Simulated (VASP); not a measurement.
# B17P15 (a cell with a defect) in VASP: electric field gradients with HSE06

Aim: the electric field gradients of B17P15 (a cell with a defect) with HSE06.

Program: VASP 6.6.1. These are calculated values, not measurements. Logs are shortened: lines on timing, memory, paths and dates and some standing lists are left out, and cuts for length are marked.

## 1. The cell of the first run

The cell holds a defect, 32 atoms: a = 7.878 Å, b = 7.878 Å, c = 7.878 Å, α = 109.47°, β = 109.47°, γ = 109.47°.

## 2. Electric field gradients, HSE06, collinear spin

File POSCAR:

```
B17P15
1.0
   -4.5480984036      4.5480984036     -4.5480984036
    4.5480984036      4.5480984036      4.5480984036
    4.5480984036     -4.5480984036     -4.5480984036
B P
17 15
Direct
    0.0006081785      0.0026408580      0.0026493598
    0.0019990791      0.2504280690      0.7507714327
    0.0034644796      0.5010921511      0.5010500857
    0.0012354202      0.7519946289      0.2529027256
    0.2515540892      0.0014392794      0.7511940844
    0.2632012842      0.2627307150      0.5171054448
    0.2524921878      0.5010880238      0.2533089249
    0.2526739298      0.7517492614      0.0014334898
    0.4990688850     -0.0004658350      0.5011005786
    0.4993445262      0.2502836183      0.2503310615
    0.5003819289      0.5010572245     -0.0071434903
    0.5015172982      0.7393962924      0.7554103628
    0.7511837942      0.0007166717      0.2508179023
    0.7503191856      0.2501689856      0.0019931626
    0.7866400934      0.5010922153      0.7516789618
    0.7501460478      0.7518949811      0.5011354581
    0.4453802279      0.5011432790      0.7401006051
    0.0007004599      0.0001942066      0.7513295199
    0.0005233357      0.2516958440      0.5017614493
   -0.0001808635      0.5010789579      0.2494761129
    0.0013768713      0.7553957754      0.0053510916
    0.2512062354      0.0037525414      0.5027402374
    0.2523592913      0.2533161863      0.2546894730
    0.2498809919      0.5010910161     -0.0022707581
    0.2499132234      0.7505050041      0.7511582557
    0.5015992761      0.0019995599      0.2522451748
    0.4994042500      0.2521344399     -0.0030611674
    0.5001455416      0.7488912324      0.5024618733
    0.7485346246     -0.0015666684      0.0000628862
    0.7470668429      0.2467828919      0.7510493109
    0.7473800014      0.5010930704      0.4968993194
    0.7483574274      0.7500360181      0.2458801051
```

File INCAR.step1:

```
  PREC = Accurate
  ENCUT = 420
  ISMEAR = -1
  SIGMA = 0.01
  LREAL = F
  LASPH = T
  NELM = 200
  ALGO = Normal
  ISIF = 2
  LWAVE = T
  LCHARG = F
  ISPIN = 2
  MAGMOM = 0.01 0 0 0 0.01 0.03 0.03 0 0.01 0.02 0.12 0.03 0.01 0 0.01 0.02 0.1 0.01 0.01 0.01 0 0.01 0.03 0.02 0.01 0.01 0.01 0.03 0.01 0 0 0.01
  LORBIT = 11
  NUPDOWN = 1.0
  GGA = PE
  EDIFF = 1E-5
  NELECT = 125.0
  NBANDS = 89
  GGA_COMPAT = F
```

File INCAR.step2:

```
  PREC = Accurate
  ENCUT = 420
  EDIFF = 1E-8
  ISMEAR = -1
  SIGMA = 0.01
  LREAL = F
  LASPH = T
  NELM = 200
  ALGO = Normal
  ISIF = 2
  LWAVE = F
  LCHARG = F
  ISPIN = 2
  MAGMOM = 0.01 0 0 0 0.01 0.03 0.03 0 0.01 0.02 0.12 0.03 0.01 0 0.01 0.02 0.1 0.01 0.01 0.01 0 0.01 0.03 0.02 0.01 0.01 0.01 0.03 0.01 0 0 0.01
  LORBIT = 11
  NUPDOWN = 1.0
  GGA = PE
  LHFCALC = T
  HFSCREEN = 0.2079
  PRECFOCK = Fast
  LEFG = T
  ISTART = 1
  NELECT = 125.0
  NBANDS = 89
  GGA_COMPAT = F
```

File KPOINTS:

```
Automatic mesh
0
Gamma
  1 1 1
  0.25 0.25 0.25
```

Potentials or basis: VASP PAW PBE potentials, release 64 (B, P).

On the command line:

```
> cat potpaw_PBE.64/B/POTCAR potpaw_PBE.64/P/POTCAR > POTCAR
> cp INCAR.step1 INCAR
> mpirun -np 1 vasp_std > vasp.out
> cp INCAR.step2 INCAR
> mpirun -np 1 vasp_std > vasp.out
```

OUTCAR:

```text
PREC = Accurate
   ENCUT = 420
   EDIFF = 1E-8
   ISMEAR = -1
   LREAL = F
   LASPH = T
   NELM = 200
   ISIF = 2
   ISPIN = 2
   LORBIT = 11
   NUPDOWN = 1.0
   GGA = PE
   LHFCALC = T
   HFSCREEN = 0.2079
   PRECFOCK = Fast
   ISTART = 1
   NELECT = 125.0

 ion  position               nearest neighbor table
   1  0.001  0.003  0.003-  21 1.96  29 1.97  18 1.97  23 1.98
   2  0.002  0.250  0.751-  24 1.96  19 1.96  18 1.97  30 2.00
   3  0.003  0.501  0.501-  19 1.96  25 1.96  20 1.97  31 2.01
   4  0.001  0.752  0.253-  21 1.96  20 1.96  32 1.97  22 1.97
   5  0.252  0.001  0.751-  27 1.95  22 1.96  25 1.97  18 1.97
   6  0.263  0.263  0.517-  17 1.73  22 1.97  19 2.00  23 2.02
   7  0.252  0.501  0.253-  23 1.96  28 1.96  20 1.98  24 2.01
   8  0.253  0.752  0.001-  24 1.96  25 1.96  26 1.97  21 2.00
   9  0.499  1.000  0.501-  30 1.96  22 1.97  26 1.97  28 1.98
  10  0.499  0.250  0.250-  31 1.96  23 1.97  26 1.97  27 2.00
  11  0.500  0.501  0.993-  17 1.89  27 1.97  32 1.97  24 1.99
  12  0.502  0.739  0.755-  17 1.73  29 1.97  25 2.00  28 2.02
  13  0.751  0.001  0.251-  32 1.95  29 1.96  19 1.97  26 1.97
  14  0.750  0.250  0.002-  30 1.96  20 1.96  27 1.97  29 1.97
  15  0.787  0.501  0.752-  21 1.92  30 1.92  31 1.93
  16  0.750  0.752  0.501-  31 1.96  28 1.97  18 1.97  32 2.00
  17  0.445  0.501  0.740-  12 1.73   6 1.73  11 1.89
  18  0.001  0.000  0.751-  16 1.97   2 1.97   5 1.97   1 1.97
  19  0.001  0.252  0.502-   3 1.96   2 1.96  13 1.97   6 2.00
  20  1.000  0.501  0.249-  14 1.96   4 1.96   3 1.97   7 1.98
  21  0.001  0.755  0.005-  15 1.92   1 1.96   4 1.96   8 2.00
  22  0.251  0.004  0.503-   5 1.96   9 1.97   6 1.97   4 1.97
  23  0.252  0.253  0.255-   7 1.96  10 1.97   1 1.98   6 2.02
  24  0.250  0.501  0.998-   8 1.96   2 1.96  11 1.99   7 2.01
  25  0.250  0.751  0.751-   3 1.96   8 1.96   5 1.97  12 2.00
  26  0.502  0.002  0.252-  10 1.97   8 1.97  13 1.97   9 1.97
  27  0.499  0.252  0.997-   5 1.95  14 1.97  11 1.97  10 2.00
  28  0.500  0.749  0.502-   7 1.96  16 1.97   9 1.98  12 2.02
  29  0.749  0.998  0.000-  13 1.96   1 1.97  14 1.97  12 1.97
  30  0.747  0.247  0.751-  15 1.92   9 1.96  14 1.96   2 2.00
  31  0.747  0.501  0.497-  15 1.93  16 1.96  10 1.96   3 2.01
  32  0.748  0.750  0.246-  13 1.95   4 1.97  11 1.97  16 2.00

  LATTYP: Found a body centered cubic cell.
 ALAT       =     9.0961968072

  Lattice vectors:

 A1 = (  -4.5480984036,   4.5480984036,  -4.5480984036)
 A2 = (   4.5480984036,   4.5480984036,   4.5480984036)
 A3 = (   4.5480984036,  -4.5480984036,  -4.5480984036)

Analysis of symmetry for initial positions (statically):
=====================================================================
 Subroutine PRICEL returns:
 Original cell was already a primitive cell.

 Routine SETGRP: Setting up the symmetry group for a
 body centered cubic supercell.

 Subroutine GETGRP returns: Found  1 space group operations
 (whereof  1 operations were pure point group operations)
 out of a pool of 48 trial point group operations.

The static configuration has the point symmetry C_1 .

Analysis of symmetry for dynamics (positions and initial velocities):
=====================================================================
 Subroutine PRICEL returns:
 Original cell was already a primitive cell.

 Routine SETGRP: Setting up the symmetry group for a
 body centered cubic supercell.

 Subroutine GETGRP returns: Found  1 space group operations
 (whereof  1 operations were pure point group operations)
 out of a pool of 48 trial point group operations.

The dynamic configuration has the point symmetry C_1 .

Analysis of structural, dynamic, and magnetic symmetry:
=====================================================================
 Subroutine PRICEL returns:
 Original cell was already a primitive cell.

 Routine SETGRP: Setting up the symmetry group for a
 body centered cubic supercell.

 Subroutine GETGRP returns: Found  1 space group operations
 (whereof  1 operations were pure point group operations)
 out of a pool of 48 trial point group operations.
[... 182 lines left out ...]

 number of electron     124.9999996 magnetization       1.0000000

 Free energy of the ion-electron system (eV)
  ---------------------------------------------------
  ext. energy  EPLUGINS =         0.00000000
  ---------------------------------------------------
  free energy    TOTEN  =      -239.39925437 eV

  energy without entropy =     -239.39925437  energy(sigma->0) =     -239.39925437

 E-fermi :   5.9726     XC(G=0):  -8.8976

 val. band max:        5.7436972989   @ k =   0.2500   0.2500   0.2500
 cond. band min:       6.6636529587   @ k =   0.2500   0.2500   0.2500
 fundamental gap:      0.9199556598
 Fermi energy:         6.0547631509

 spin component 1

 k-point     1 :       0.2500    0.2500    0.2500
  band No.  band energies     occupation
      1      -9.2514      1.00000
      2      -9.1393      1.00000
      3      -9.1211      1.00000
      4      -8.8031      1.00000
      5      -6.4600      1.00000
      6      -6.4454      1.00000
[... 66 lines left out ...]
     73      10.2555      0.00000
     74      10.3560      0.00000
 Fermi energy:         5.9725667666

 spin component 2

 k-point     1 :       0.2500    0.2500    0.2500
  band No.  band energies     occupation
      1      -9.2293      1.00000
      2      -9.0935      1.00000
      3      -9.0902      1.00000
      4      -8.7452      1.00000
      5      -6.4337      1.00000
      6      -6.4334      1.00000
[... 66 lines left out ...]
     73      10.2749      0.00000
     74      10.3926      0.00000
 [bands above 74 left out]

------------------------ aborting loop because EDIFF is reached ----------------------------------------

  FORCE on cell =-STRESS in cart. coord.  units (eV):
  Direction    XX          YY          ZZ          XY          YZ          ZX
  --------------------------------------------------------------------------------------
  -------------------------------------------------------------------------------------
  Total      -20.1187210    -20.1014649    -22.4320448      0.7199099     -1.6194725      1.6827286
  in kB      -85.6567122    -85.5832435    -95.5058331      3.0650613     -6.8950054      7.1643223
  external PRESSURE =     -88.9152629 kB  Pullay stress =       0.0000000 kB

 VOLUME and BASIS-vectors are now :
 -----------------------------------------------------------------------------
  energy-cutoff  :      420.00
  volume of cell :      376.31
      direct lattice vectors                 reciprocal lattice vectors
    -4.548098404  4.548098404 -4.548098404     0.000000000  0.109936056 -0.109936056
     4.548098404  4.548098404  4.548098404     0.109936056  0.109936056  0.000000000
     4.548098404 -4.548098404 -4.548098404     0.109936056  0.000000000 -0.109936056

 POSITION                                       TOTAL-FORCE (eV/Angst)
 -----------------------------------------------------------------------------------
      0.02129      0.00273     -0.00280         0.009065     -0.028317      0.020072
      4.54446     -2.26652     -2.28470         0.016909      0.021859      0.038886
      4.54208      0.01595     -0.01557         0.029161     -0.028987     -0.007314
      4.56475      2.27554      2.26430         0.010023     -0.013200      0.035926
      2.27896     -2.26587     -4.55405        -0.008982      0.010782      0.016057
      2.34971      0.04014     -2.35399        -0.095218     -0.113153      0.041200
[... 24 lines left out ...]
      1.13981      3.41823     -3.38008        -0.027224      0.026773      0.027828
      1.12592      5.69655     -1.11065        -0.004585      0.064319     -0.031165
 -----------------------------------------------------------------------------------
    total drift:                                0.000196     -0.000038      0.000167

  FREE ENERGIE OF THE ION-ELECTRON SYSTEM (eV)
  ---------------------------------------------------
  free  energy   TOTEN  =      -239.3992543652 eV

  energy  without entropy=     -239.3992543652  energy(sigma->0) =     -239.39925437

 Electric field gradients (V/A^2)
---------------------------------------------------------------------
 ion       V_xx      V_yy      V_zz      V_xy      V_xz      V_yz
---------------------------------------------------------------------
   1       0.181    -1.076     0.896     0.742    -0.485     0.779
   2       0.972    -1.347     0.375    -2.622     3.535    -2.743
   3       0.531     0.534    -1.065    -4.492     2.975    -2.974
   4       0.063     0.090    -0.152    -0.896    -0.612     0.587
   5       0.387    -1.517     1.130     0.042     2.210     0.479
   6      -4.368    -0.561     4.929    -9.205     3.830     3.085
[... 24 lines left out ...]
  31       3.154     3.147    -6.301   -23.757     0.950    -0.953
  32       1.249    -1.928     0.679   -10.289   -10.013     5.270
---------------------------------------------------------------------

 Electric field gradients after diagonalization (V/A^2)
 (convention: |V_zz| > |V_xx| > |V_yy|)
----------------------------------------------------------------------
 ion       V_xx      V_yy      V_zz     asymmetry (V_yy - V_xx)/ V_zz
----------------------------------------------------------------------
   1       1.227     0.509    -1.736       0.413
   2      -3.361    -2.777     6.138       0.095
   3      -3.960    -3.214     7.173       0.104
   4      -0.822    -0.605     1.428       0.152
   5      -1.795    -1.239     3.034       0.183
   6       6.936     6.262   -13.198       0.051
[... 24 lines left out ...]
  31     -20.606    -6.355    26.962       0.529
  32     -11.686    -5.747    17.434       0.341
----------------------------------------------------------------------

           NMR quadrupolar parameters

 Cq : quadrupolar parameter    Cq=e*Q*V_zz/h
 eta: asymmetry parameters     (V_yy - V_xx)/ V_zz
 Q  : nuclear electric quadrupole moment in mb (millibarn)
----------------------------------------------------------------------
 ion       Cq(MHz)       eta       Q (mb)
----------------------------------------------------------------------
   1      -0.004       0.413       1.000
   2       0.015       0.095       1.000
   3       0.017       0.104       1.000
   4       0.003       0.152       1.000
   5       0.007       0.183       1.000
   6      -0.032       0.051       1.000
[... 24 lines left out ...]
  31       0.065       0.529       1.000
  32       0.042       0.341       1.000
----------------------------------------------------------------------

 total charge

# of ion       s       p       d       tot
------------------------------------------
    1        0.657   1.262   0.000   1.919
    2        0.662   1.251   0.000   1.913
    3        0.662   1.246   0.000   1.908
    4        0.657   1.270   0.000   1.926
    5        0.660   1.267   0.000   1.926
    6        0.669   1.235   0.000   1.905
[... 24 lines left out ...]
   31        0.985   1.588   0.000   2.573
   32        0.984   1.579   0.000   2.562
--------------------------------------------------
tot         26.110  44.560   0.000  70.670

 magnetization (x)

# of ion       s       p       d       tot
------------------------------------------
    1        0.001   0.012   0.000   0.013
    2       -0.000   0.003   0.000   0.003
    3        0.000   0.005   0.000   0.005
    4        0.000   0.004   0.000   0.004
    5        0.000   0.010   0.000   0.011
    6        0.002   0.036   0.000   0.039
[... 24 lines left out ...]
   31       -0.000   0.004   0.000   0.004
   32       -0.001   0.010   0.000   0.010
--------------------------------------------------
tot          0.029   0.631   0.000   0.660
```

Run time: 15 min. Hardware: 1 thread of Oxide Virtual Turin-like, shared host; peak memory 0.62 GiB.

What came out:

* Free energy: -239.3993 eV
* Largest force: 0.346 eV/Å
* Net moment: 1.00 μB per cell
* Site moments: B +0.01, +0.00, +0.04, +0.03, +0.02, +0.13, +0.14 (each value once); P +0.01, +0.00, +0.03, +0.02 (each value once) μB
* Largest electric field gradient by atom: B -1.7, +6.1, +7.2, +1.4, +3.0, -13.2, +6.5, +2.7, +7.5, -13.3, +3.1, +42.2, +44.8 (each value once); P -9.4, +22.2, +13.8, +24.8, +7.7, +14.7, +32.6, +22.1, +17.4, +14.6, +27.0 (each value once) V/Å²
* Valence electrons inside the program's atomic spheres: B 1.92, 1.91, 1.93, 1.85, 1.82, 1.74 (each value once); P 2.56, 2.58, 2.55, 2.57 (each value once)

Forces in eV/Å, atoms in the order of the input:
```
B    0.009 -0.028  0.020
B    0.017  0.022  0.039
B    0.029 -0.029 -0.007
B    0.010 -0.013  0.036
B   -0.009  0.011  0.016
B   -0.095 -0.113  0.041
B   -0.007  0.008 -0.009
B   -0.021 -0.016  0.039
B    0.030 -0.009  0.021
B    0.045 -0.002  0.037
B    0.189 -0.189 -0.220
B    0.116  0.098  0.041
B   -0.010  0.010  0.015
B    0.013 -0.009  0.037
B   -0.159  0.157 -0.145
B    0.002 -0.045  0.037
B   -0.015  0.012  0.299
P    0.008  0.026 -0.002
P    0.014  0.015 -0.040
P   -0.008  0.010 -0.022
P    0.042  0.021 -0.041
P    0.004 -0.006 -0.024
P    0.012  0.039 -0.034
P   -0.021  0.020  0.041
P   -0.017 -0.015 -0.041
P   -0.028 -0.008 -0.001
P   -0.064  0.004 -0.032
P   -0.040 -0.014 -0.033
P    0.004 -0.006 -0.024
P   -0.021 -0.041 -0.041
P   -0.027  0.027  0.028
P   -0.005  0.064 -0.031
```

Electric field gradients, principal values (V/Å²):
| atom | least | middle | greatest (by size) |
| --- | --- | --- | --- |
| 1 B | 0.509 | 1.227 | -1.736 |
| 2 B | -2.777 | -3.361 | 6.138 |
| 3 B | -3.214 | -3.960 | 7.173 |
| 4 B | -0.605 | -0.822 | 1.428 |
| 5 B | -1.239 | -1.795 | 3.034 |
| 6 B | 6.262 | 6.936 | -13.198 |
| 7 B | -2.405 | -4.109 | 6.515 |
| 8 B | -2.785 | -3.364 | 6.149 |
| 9 B | 0.509 | 1.217 | -1.726 |
| 10 B | -0.037 | -2.666 | 2.703 |
| 11 B | -2.677 | -4.840 | 7.518 |
| 12 B | 6.293 | 6.965 | -13.258 |
| 13 B | -1.250 | -1.805 | 3.055 |
| 14 B | -0.608 | -0.824 | 1.432 |
| 15 B | -20.010 | -22.218 | 42.228 |
| 16 B | -0.042 | -2.672 | 2.714 |
| 17 B | -4.085 | -40.715 | 44.800 |
| 18 P | 0.563 | 8.817 | -9.380 |
| 19 P | -9.063 | -13.104 | 22.167 |
| 20 P | -5.845 | -8.002 | 13.848 |
| 21 P | -5.809 | -19.008 | 24.817 |
| 22 P | -3.623 | -4.086 | 7.709 |
| 23 P | -2.661 | -12.036 | 14.697 |
| 24 P | -13.141 | -19.478 | 32.619 |
| 25 P | -9.030 | -13.090 | 22.120 |
| 26 P | 0.497 | 8.869 | -9.366 |
| 27 P | -5.743 | -11.655 | 17.398 |
| 28 P | -2.667 | -11.982 | 14.649 |
| 29 P | -3.587 | -4.102 | 7.689 |
| 30 P | -5.798 | -19.003 | 24.801 |
| 31 P | -6.355 | -20.606 | 26.962 |
| 32 P | -5.747 | -11.686 | 17.434 |

Caveat: the k points lie up to 0.98 Å⁻¹ apart, too coarse for converged energies, forces and pressures; the cell carries a net charge on a neutralising background, which shifts energy and pressure; the cell is charged against a uniform background, so pressure and absolute levels hang on convention; without QUAD_EFG the Cq values of the log hold for a quadrupole moment of 1 mb, not for the nuclei; the PAW data sets were made with another functional, which shifts forces and pressure a little; the total moment is fixed, so each spin has its own Fermi level and the state may be an excited one.
